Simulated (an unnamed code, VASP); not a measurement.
# Rb2H3 in VASP and in the unnamed code

```
CELL_PARAMETERS angstrom
2.47347 1.42806 4.71989
-2.47347 1.42806 4.71989
0.00000 -2.85611 4.71989
ATOMIC_POSITIONS crystal
Rb 0.29262 0.29262 0.29262
Rb 0.70738 0.70738 0.70738
H 0.42533 0.42533 0.42533
H 0.57467 0.57467 0.57467
H 0.50000 0.50000 0.50000
```

Alike in both runs: task relaxation of cell and atoms; functional PBE; k mesh 6 × 6 × 6; occupations gaussian, width 0.1 eV; no spin polarisation.

|  | VASP | unnamed code |
| --- | --- | --- |
| version | VASP 6.6.1 | unnamed code |
| potentials or method | VASP PAW PBE potentials, release 64 (Rb_sv, H), cutoff 600 eV | scalar-relativistic, plane waves, PAW |
| valence electrons in the cell | 21 | 21 |

VASP gave:

```
gap on the k mesh at the Fermi level, each at its own relaxed structure (eV) : none
relaxed volume (Å³/atom)                                                     : 30.37
relaxed cell length with the largest relative difference (Å)                 : 7.944
```

Problem. Which values does the unnamed code return?

Solution. gap on the k mesh at the Fermi level, each at its own relaxed structure (eV): none; relaxed volume (Å³/atom): 28.29; relaxed cell length with the largest relative difference (Å): 6.887.

A gap of «none» marks a metal or a gap that the smearing closes. One of these differences is far larger than is usual between the two programs; its cause wasn't traced.

Noted on VASP's run: the volume moved by over 15 %.

Cost of the runs:

- unnamed code: 48 s of wall time on 1 thread of an Intel Xeon at 2.7 GHz, started by `dft run input.yaml --threads 1 --pin off --max-ram 2560MiB --backend cpu --events-out ev --progress --plain --runs-dir out`.

Each time is that of a single run on a host shared with other jobs, which can slow it. The unnamed code's time covers its whole relaxation, of 14 steps. The unnamed code was a development build. These times show the scale of the cost.
